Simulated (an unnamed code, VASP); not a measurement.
# Pb2O: VASP beside the unnamed code

Contents of INCAR:

```
PREC     = Accurate       # precision mode
ENCUT    = 520            # plane-wave cutoff, eV
EDIFF    = 1E-6           # SCF threshold, eV
ISMEAR   = -1             # smearing method
SIGMA    = 0.05           # smearing width, eV
LREAL    = False          # projectors in reciprocal space
LASPH    = True           # aspherical terms in the spheres
NELM     = 60             # most SCF steps
ALGO     = Normal         # electronic algorithm
ISIF     = 2              # what is computed and relaxed
LWAVE    = False          # write WAVECAR
LCHARG   = True           # write CHGCAR
GGA      = PE             # functional
LELF     = True           # ELF
LVHAR    = True         
NBANDS   = 43             # bands
```

KPOINTS

```
Automatic mesh
0
Gamma
  5 5 5
```

Contents of POSCAR:

```
Pb2O
1.0
    5.3800000000      0.0000000000      0.0000000000
    0.0000000000      5.3800000000      0.0000000000
    0.0000000000      0.0000000000      5.3800000000
Pb O
4 2
Direct
    0.7378860000      0.2619760000      0.7543750000
    0.2583090000      0.7485040000      0.7468810000
    0.7478640000      0.7508240000      0.2525450000
    0.2529950000      0.2468930000      0.2547140000
    0.4960740000      0.4943930000      0.5065880000
   -0.0056270000      0.0007440000     -0.0006300000
```

Contents of input.yaml:

```yaml
crystal:
  lattice:
    - [5.38, 0.0, 0.0]
    - [0.0, 5.38, 0.0]
    - [0.0, 0.0, 5.38]
  atoms:
    - { symbol: Pb, position: [0.737886, 0.261976, 0.754375] }
    - { symbol: Pb, position: [0.258309, 0.748504, 0.746881] }
    - { symbol: Pb, position: [0.747864, 0.750824, 0.252545] }
    - { symbol: Pb, position: [0.252995, 0.246893, 0.254714] }
    - { symbol: O, position: [0.496074, 0.494393, 0.506588] }
    - { symbol: O, position: [-0.005627, 0.000744, -0.00063] }
hamiltonian:
  xc: pbe
  pseudopotentials: { kind: paw }
kpoints:
  mp_grid: { grid: [5, 5, 5] }
scf:
  occupations: { method: fermi_dirac, width: 0.05 }
output:
  forces: true
  stress: true
  eigenvalues: true
```

Change from the starting cell: atoms moved at random, drawn with an rms of 0.05 Å.

Alike in both runs: task single point; functional PBE; k mesh 5 × 5 × 5; occupations fermi-dirac, width 0.05 eV; no spin polarisation.

|  | VASP | unnamed code |
| --- | --- | --- |
| version | VASP 6.6.1 | unnamed code |
| potentials or method | VASP PAW PBE potentials, release 64 (Pb_d, O) | unnamed-code PAW |
| plane-wave cutoff (eV) | 520 | 420 |
| valence electrons in the cell | 68 | 68 |

```csv
,VASP,unnamed code,unnamed code less VASP
gap on the k mesh at the Fermi level (eV),none,none,-
pressure (GPa),3.1,3.1,-0.01
"traceless stress, the component that is largest in VASP (GPa)",-0.60,-0.59,+0.008
rms of the force components (eV/Å),0.301,0.297,-0.0037
```

Atom by atom the forces differ by 0.005 eV/Å (rms over components). A gap of «none» marks a metal or a gap that the smearing closes.

Spin-orbit coupling is off throughout.

Cost of the runs:

- unnamed code: 12 s of wall time on 2 threads of an Intel Xeon Platinum 8488C (Sapphire Rapids), started by `dft run input.yaml --threads 2 --pin off --max-ram 5120MiB --backend cpu --events-out ev --progress --plain --runs-dir out`.

Each run was timed once on a host shared with other jobs, which can slow it. A run may also have computed things that aren't shown. The unnamed code was a development build.
